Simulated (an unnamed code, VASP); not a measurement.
## WS2 in VASP and in the unnamed code

File INCAR:

```
SYSTEM = WS2
ALGO = Normal
EDIFF = 1E-6
ENCUT = 500
GGA = PE
GGA_COMPAT = .FALSE.
ISIF = 2
ISMEAR = 0
IVDW = 12
LASPH = .TRUE.
LCHARG = .FALSE.
LREAL = .FALSE.
LWAVE = .FALSE.
NBANDS = 20
NELM = 120
PREC = Accurate
SIGMA = 0.01
```

File KPOINTS:

```
k-points
0
G
  6 6 6
  0 0 0
```

File POSCAR:

```
WS2
1.0
    1.5858866948      0.9156121101      6.2374697496
   -1.5858866948      0.9156121101      6.2374697496
    0.0000000000     -1.8312242203      6.2374697496
W S
1 2
Direct
   -0.0000115685     -0.0000115685     -0.0000115685
    0.4167981689      0.4167981689      0.4167981689
    0.2498800663      0.2498800663      0.2498800663
```

Input for the unnamed code:

```yaml
crystal:
  lattice:
    - [1.5858866948, 0.9156121101, 6.2374697496]
    - [-1.5858866948, 0.9156121101, 6.2374697496]
    - [0.0, -1.8312242203, 6.2374697496]
  atoms:
    - { symbol: W, position: [-1.15685e-05, -1.15685e-05, -1.15685e-05] }
    - { symbol: S, position: [0.4167981689, 0.4167981689, 0.4167981689] }
    - { symbol: S, position: [0.2498800663, 0.2498800663, 0.2498800663] }
kpoints:
  mp_grid: { grid: [6, 6, 6] }
hamiltonian:
  xc: pbe
  dispersion: d3bj
scf:
  occupations: { method: fixed }
  n_extra_bands: 4
output:
  forces: true
  stress: true
  eigenvalues: true
```

Alike in both runs: task single point; functional PBE; dispersion D3(BJ); k mesh 6 × 6 × 6; no spin polarisation.

|  | VASP | unnamed code |
| --- | --- | --- |
| version | VASP 6.6.1 | unnamed code |
| potentials or method | VASP PAW PBE potentials, release 64 (W_sv, S) | plane waves |
| plane-wave cutoff (eV) | 500 | 420 |
| occupations | gaussian, width 0.01 eV | fixed |
| valence electrons in the cell | 26 | 26 |

The unnamed code gave:

- gap on the k mesh at the Fermi level (eV): 1.08
- pressure (GPa): -0.6
- traceless stress, the component that is largest in VASP (GPa): 0.87
- rms of the force components (eV/Å): 0.097

Question: Estimate VASP's values.

Answer: gap on the k mesh at the Fermi level (eV): 1.09; pressure (GPa): -0.6; traceless stress, the component that is largest in VASP (GPa): 0.87; rms of the force components (eV/Å): 0.098.

Atom by atom the forces differ by 0.001 eV/Å (rms over components).

Neither program's run includes spin-orbit coupling.

How long it took:

|  | VASP | unnamed code |
| --- | --- | --- |
| wall time | not given | 0.93 s |
| run on | 1 core | 4 threads |
| processor | Intel Xeon 8259CL | Arm Neoverse V1 |
| launch command | `mpirun -np 1 vasp_std > vasp.out` | `dft run input.yaml --threads 4 --pin off --max-ram 3686MiB --backend cpu --events-out ev --progress --plain --runs-dir out` |

Each run was timed once on a host shared with other jobs, which can slow it. A time includes anything else that the run computed. The unnamed code was a development build. These times show the scale of the cost.
